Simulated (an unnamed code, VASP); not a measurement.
## Two plane-wave programs on HfO2

Contents of INCAR:

```
SYSTEM = HfO2
ALGO     = Normal         ! electronic algorithm
EDIFF    = 1E-6           ! SCF threshold, eV
EDIFFG   = -0.01          ! ionic threshold
ENCUT    = 600            ! plane-wave cutoff, eV
GGA      = RP             ! functional
IBRION   = 2              ! ionic algorithm
ISIF     = 3              ! what is computed and relaxed
ISMEAR   = -1             ! smearing method
IVDW     = 13             ! dispersion correction
LASPH    = .TRUE.         ! aspherical terms in the spheres
LCHARG   = .FALSE.        ! write CHGCAR
LREAL    = .FALSE.        ! projectors in reciprocal space
LWAVE    = .FALSE.        ! write WAVECAR
NELM     = 60             ! most SCF steps
NSW      = 60             ! ionic steps
PREC     = Accurate       ! precision mode
SIGMA    = 0.05           ! smearing width, eV
```

File KPOINTS:

```
k-points
0
G
  5 8 4
  0 0 0
```

Contents of POSCAR:

```
HfO2
1.0
    5.5563950000      0.0000000000      0.0000000000
    0.0000000000      3.3335970000      0.0000000000
    0.0000000000      0.0000000000      6.5049950000
Hf O
4 8
Direct
    0.7486820000      0.7500000000      0.6078710000
    0.2513180000      0.2500000000      0.3921290000
    0.2486820000      0.7500000000      0.8921290000
    0.7513180000      0.2500000000      0.1078710000
    0.6394990000      0.2500000000      0.4234000000
    0.3605010000      0.7500000000      0.5766000000
    0.1394990000      0.2500000000      0.0766000000
    0.8605010000      0.7500000000      0.9234000000
    0.5207940000      0.2500000000      0.8414530000
    0.4792060000      0.7500000000      0.1585470000
    0.0207940000      0.2500000000      0.6585470000
    0.9792060000      0.7500000000      0.3414530000
```

input.yaml

```yaml
crystal:
  lattice:
    - [5.556395, 0.0, 0.0]
    - [0.0, 3.333597, 0.0]
    - [0.0, 0.0, 6.504995]
  atoms:
    - { symbol: Hf, position: [0.748682, 0.75, 0.607871] }
    - { symbol: Hf, position: [0.251318, 0.25, 0.392129] }
    - { symbol: Hf, position: [0.248682, 0.75, 0.892129] }
    - { symbol: Hf, position: [0.751318, 0.25, 0.107871] }
    - { symbol: O, position: [0.639499, 0.25, 0.4234] }
    - { symbol: O, position: [0.360501, 0.75, 0.5766] }
    - { symbol: O, position: [0.139499, 0.25, 0.0766] }
    - { symbol: O, position: [0.860501, 0.75, 0.9234] }
    - { symbol: O, position: [0.520794, 0.25, 0.841453] }
    - { symbol: O, position: [0.479206, 0.75, 0.158547] }
    - { symbol: O, position: [0.020794, 0.25, 0.658547] }
    - { symbol: O, position: [0.979206, 0.75, 0.341453] }
hamiltonian:
  xc: rpbe
  pseudopotentials: { kind: paw }
  dispersion: d4
kpoints:
  mp_grid: { grid: [5, 8, 4] }
scf:
  occupations: { method: fermi_dirac, width: 0.05 }
output:
  forces: true
  stress: true
  eigenvalues: true
  write_density: true
  write_potential: true
  elf: true
  volumetric_format: npy
relax:
  f_tol: 0.01
  max_steps: 40
  cell: { stress_tol: 0.05 }
```

Alike in both runs: task relaxation of cell and atoms; functional RPBE; dispersion D4; k mesh 5 × 8 × 4; occupations fermi-dirac, width 0.05 eV; no spin polarisation.

|  | VASP | unnamed code |
| --- | --- | --- |
| version | VASP 6.6.1 | unnamed code |
| potentials or method | VASP PAW PBE potentials, release 64 (Hf_pv, O) | unnamed-code PAW |
| plane-wave cutoff (eV) | 600 | 420 |
| valence electrons in the cell | 88 | 152 |

```tsv
	VASP	unnamed code	unnamed code less VASP
gap on the k mesh at the Fermi level, each at its own relaxed structure (eV)	3.48	3.52	+0.042
relaxed volume (Å³/atom)	9.89	10.05	+0.161
relaxed length of the cell vector where the two differ most in proportion (Å)	3.317	3.337	+0.0208
```

VASP's potentials were made for PBE, not for RPBE. VASP's potentials hold 88 valence electrons a cell and the unnamed code's 152, so a difference there can come from the potentials and not from the codes.

Neither program's run includes spin-orbit coupling. Noted on the unnamed code's run: odd divisions of the mesh miss points on the zone boundary, where band edges often lie, so the gap on the mesh can be too wide; the plane-wave basis is chosen anew once the cell has moved, so the energies of steps on either side of that aren't comparable.

Run times:

- unnamed code: 66 s of wall time on 4 threads of an Arm Neoverse V1, started by `dft run input.yaml --threads 4 --pin off --max-ram 11264MiB --backend cpu --events-out ev --progress --plain --runs-dir out`.

Each time is that of a single run on a shared host, so it is rough. The unnamed code's time covers its whole relaxation, of 6 steps. The unnamed code was a development build. These times show the scale of the cost.
